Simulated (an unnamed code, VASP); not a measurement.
Given: the input of a run of VASP 6.6.1 on W.

Contents of POSCAR:

```
W
1.0
   -1.5823450000      1.5823450000      1.5823450000
    1.5823450000     -1.5823450000      1.5823450000
    1.5823450000      1.5823450000     -1.5823450000
W
1
Direct
    0.0000000000      0.0000000000      0.0000000000
```

The input INCAR.step1:

```
SYSTEM = W
PREC = Accurate ; ENCUT = 600
EDIFF = 1E-5 ; ISMEAR = -1
SIGMA = 0.05 ; LREAL = .FALSE.
LASPH = .TRUE. ; NELM = 80
ALGO = Normal ; LWAVE = .TRUE.
LCHARG = .FALSE. ; GGA = PE
NBANDS = 13
```

The input INCAR.step2:

```
SYSTEM = W
PREC = Accurate ; ENCUT = 600
EDIFF = 1E-7 ; ISMEAR = -1
SIGMA = 0.05 ; LREAL = .FALSE.
LASPH = .TRUE. ; NELM = 80
ALGO = Normal ; ISIF = 3
LWAVE = .FALSE. ; LCHARG = .FALSE.
GGA = B3 ; LHFCALC = .TRUE.
AEXX = 0.2 ; AGGAX = 0.72
AGGAC = 0.81 ; ALDAC = 0.19
PRECFOCK = Normal ; IBRION = 2
NSW = 60 ; EDIFFG = -0.01
ISTART = 1
```

File KPOINTS:

```
Automatic mesh
0
G
  6 6 6
  0 0 0
```

Potentials or basis: VASP PAW PBE potentials, release 64 (W_sv).

Launch:

```console
$ cat potpaw_PBE.64/W_sv/POTCAR > POTCAR
$ cp INCAR.step1 INCAR
$ mpirun -np 1 vasp_std > vasp.out
$ cp INCAR.step2 INCAR
$ mpirun -np 1 vasp_std > vasp.out
```

**Question.** Set up the same calculation for the unnamed code. Potentials there: unnamed-code PAW.

**Answer.** As run (the cutoff follows the program's own potentials):

input.yaml

```yaml
crystal:
  lattice:
    - [-1.582345, 1.582345, 1.582345]
    - [1.582345, -1.582345, 1.582345]
    - [1.582345, 1.582345, -1.582345]
  atoms:
    - { symbol: W, position: [0.0, 0.0, 0.0] }
hamiltonian:
  xc: b3lyp
  pseudopotentials: { kind: paw }
kpoints:
  mp_grid: { grid: [6, 6, 6] }
scf:
  occupations: { method: fermi_dirac, width: 0.05 }
output:
  forces: true
  stress: true
relax:
  f_tol: 0.01
  max_steps: 40
  cell: { stress_tol: 0.05 }
```

Potentials or basis: unnamed-code PAW.

The run is started by

```sh
$ dft run input.yaml --threads 2 --pin off --max-ram 5632MiB --backend cpu --events-out ev --progress --plain --runs-dir out
```

Both were run:

|  | VASP | unnamed code | unnamed code less VASP |
| --- | --- | --- | --- |
| gap on the k mesh at the Fermi level, each at its own relaxed structure (eV) | none | none | - |
| relaxed volume (Å³/atom) | 16.22 | 16.18 | -0.038 |
| relaxed length of the cell vector where the two differ most in proportion (Å) | 2.762 | 2.760 | -0.0021 |

VASP's potentials were made for PBE, not for B3LYP. A gap of «none» marks a metal or a gap that the smearing closes.

The k mesh is coarse, so the values compare programs but aren't converged. Neither program's run includes spin-orbit coupling. Noted on the unnamed code's run: the plane-wave basis is chosen anew once the cell has moved, so the energies of steps on either side of that aren't comparable.

Time and hardware:

|  | VASP | unnamed code |
| --- | --- | --- |
| wall time | not given | 33 s |
| run on | 1 core | 2 threads |
| processor | Intel Xeon Platinum 8259CL (Skylake/Cascade Lake) | Intel Xeon at 2.7 GHz |
| launch command | `mpirun -np 1 vasp_std > vasp.out` | `dft run input.yaml --threads 2 --pin off --max-ram 5632MiB --backend cpu --events-out ev --progress --plain --runs-dir out` |

Each run was timed once on a host shared with other jobs, which can slow it. The unnamed code's time covers its whole relaxation, of 5 steps. The unnamed code was a development build. These times show the scale of the cost.
